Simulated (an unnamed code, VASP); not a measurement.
**CoPtO2 in VASP and in the unnamed code**

```
Pt Co O
1.0
     1.41227    0.81537    5.93939
    -1.41227    0.81537    5.93939
     0.00000   -1.63075    5.93939
Pt Co O
1 1 2
Direct
  0.00000 0.00000 0.00000
  0.50000 0.50000 0.50000
  0.11224 0.11224 0.11224
  0.88776 0.88776 0.88776
```

Alike in both runs: task single point; functional PBE; k mesh 9 × 9 × 9; occupations fermi-dirac, width 0.05 eV; collinear spin; fixed moment 4 μB.

|  | VASP | unnamed code |
| --- | --- | --- |
| version | VASP 6.6.1 | unnamed code |
| potentials or method | VASP PAW PBE potentials, release 64 (Pt, Co, O) | unnamed-code PAW |
| plane-wave cutoff (eV) | 520 | 420 |
| valence electrons in the cell | 31 | 47 |

```csv
,VASP,unnamed code,unnamed code less VASP
rms of the force components (eV/Å),1.175,1.190,+0.0149
net moment per atom (μB),1.00,1.00,0.000
size of the moment on the site where the two differ most (μB),0.48,0.34,-0.139
```

Site moments also hang on the region over which each program counts them. Atom by atom the forces differ by 0.015 eV/Å (rms over components). The functional is the same, so the differences come from potentials, cutoffs and numerics. VASP's potentials hold 31 valence electrons a cell and the unnamed code's 47, so a difference there can come from the potentials and not from the codes.

Spin-orbit coupling is off throughout.

How long it took:

- unnamed code: 8.8 s of wall time on 2 threads of an Arm Neoverse V1, started by `dft run input.yaml --threads 2 --pin off --max-ram 5632MiB --backend cpu --events-out ev --progress --plain --runs-dir out`.

Each run was timed once on a host shared with other jobs, which can slow it. A run may also have computed things that aren't shown. The unnamed code was a development build.
